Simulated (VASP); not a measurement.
A run of VASP 6.6.1 is set up as follows.

Contents of INCAR:

```
SYSTEM = AlSiCN
PREC     = Accurate       ! precision mode
ENCUT    = 520            ! plane-wave cutoff, eV
EDIFF    = 1E-6           ! SCF threshold, eV
ISMEAR   = -1             ! smearing method
SIGMA    = 0.05           ! smearing width, eV
LREAL    = .False.        ! projectors in reciprocal space
LASPH    = .True.         ! aspherical terms in the spheres
NELM     = 120            ! most SCF steps
ALGO     = Normal         ! electronic algorithm
ISIF     = 2              ! what is computed and relaxed
LWAVE    = .False.        ! write WAVECAR
LCHARG   = .False.        ! write CHGCAR
GGA      = PS             ! functional
NBANDS   = 26             ! bands
NELECT   = 34.0         
GGA_COMPAT= .False.
```

Contents of KPOINTS:

```
regular mesh
0
Gamma
  3 4 2
  0 0 0
```

File POSCAR:

```
AlSiCN
1.0
    0.0000000000      0.0000000000      5.1095960000
    3.1138160000      0.0000000000      0.0000000000
    0.0000000000      5.3360020000      0.0000000000
Si Al C N
2 2 2 2
Direct
    0.9992810000      0.0128820000      0.3250600000
    0.5004420000      0.4998680000      0.1602380000
    0.9983660000      0.4902060000      0.8287110000
    0.5019800000      0.9998100000      0.6610330000
    0.3756280000      0.0057370000      0.3331800000
    0.8661350000      0.5023860000      0.1655890000
    0.3731050000      0.4978810000      0.8314050000
    0.8703910000      0.9919100000      0.6589560000
```

Potentials or basis: VASP PAW PBE potentials, release 64 (Si, Al, C, N).

Command:

```sh
$ cat potpaw_PBE.64/Si/POTCAR potpaw_PBE.64/Al/POTCAR potpaw_PBE.64/C/POTCAR potpaw_PBE.64/N/POTCAR > POTCAR
$ mpirun -np 1 vasp_std > vasp.out
```

(1) Estimate the largest force.

Results:

(1) 2.663 eV/Å.

Caveat: the k points lie up to 0.59 Å⁻¹ apart, too coarse for converged energies and pressures of a metal; the cell carries a net charge on a neutralising background, which shifts energy and pressure; the PAW data sets were made with another functional, which shifts forces and pressure a little.

Cost: the PBEsol single point behind this (8 atoms in its input) took 43 s on one MPI rank of Intel Xeon 8481C. The host was shared, so the time is rough.
